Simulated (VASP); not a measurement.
A run of VASP 6.6.1 is set up as follows.

Contents of INCAR:

```
  PREC = Accurate
  ENCUT = 500
  EDIFF = 1E-7
  ISMEAR = -1
  SIGMA = 0.1
  LREAL = False
  LASPH = True
  NELM = 120
  ALGO = Normal
  ISIF = 3
  LWAVE = False
  LCHARG = False
  GGA = PS
  IBRION = 2
  NSW = 80
  EDIFFG = -0.01
  GGA_COMPAT = False
  NELMIN = 4
```

KPOINTS

```
Automatic mesh
0
Gamma
  8 8 4
```

File POSCAR:

```
Tl
1.0
    3.4300000000      0.0000000000      0.0000000000
   -1.7150000000      2.9704671350      0.0000000000
    0.0000000000      0.0000000000      5.6011900000
Tl
2
Direct
    0.3333333333      0.6666666667      0.2500000000
    0.6666666667      0.3333333333      0.7500000000
```

Potentials or basis: VASP PAW PBE potentials, release 64 (Tl_d).

The run is started by

```sh
$ cat potpaw_PBE.64/Tl_d/POTCAR > POTCAR
$ mpirun -np 1 vasp_std > vasp.out
```

Task: What does it give for the relaxed cell?

Result: a = 3.336 Å, b = 3.336 Å, c = 5.992 Å, α = 90.00°, β = 90.00°, γ = 120.00°.

Task: Predict the band gap on the k mesh.

Result: Zero (bands 13 and 14 overlap by 4.73 eV).

Final structure:
```yaml
crystal:
  lattice:
    - [3.33621, 0.00000, 0.00000]
    - [-1.66810, 2.88924, 0.00000]
    - [0.00000, 0.00000, 5.99169]
  atoms:
    - { symbol: Tl, position: [0.33333, 0.66667, 0.25000] }
    - { symbol: Tl, position: [0.66667, 0.33333, 0.75000] }
```

Caveat: spin-orbit coupling is left out, which moves the levels of the heavy elements.

Cost: the PBEsol cell relaxation behind this (2 atoms in its input) needed 5 min of wall time on one MPI rank of Intel Xeon 8481C. The host was shared with other jobs, which can slow a run.
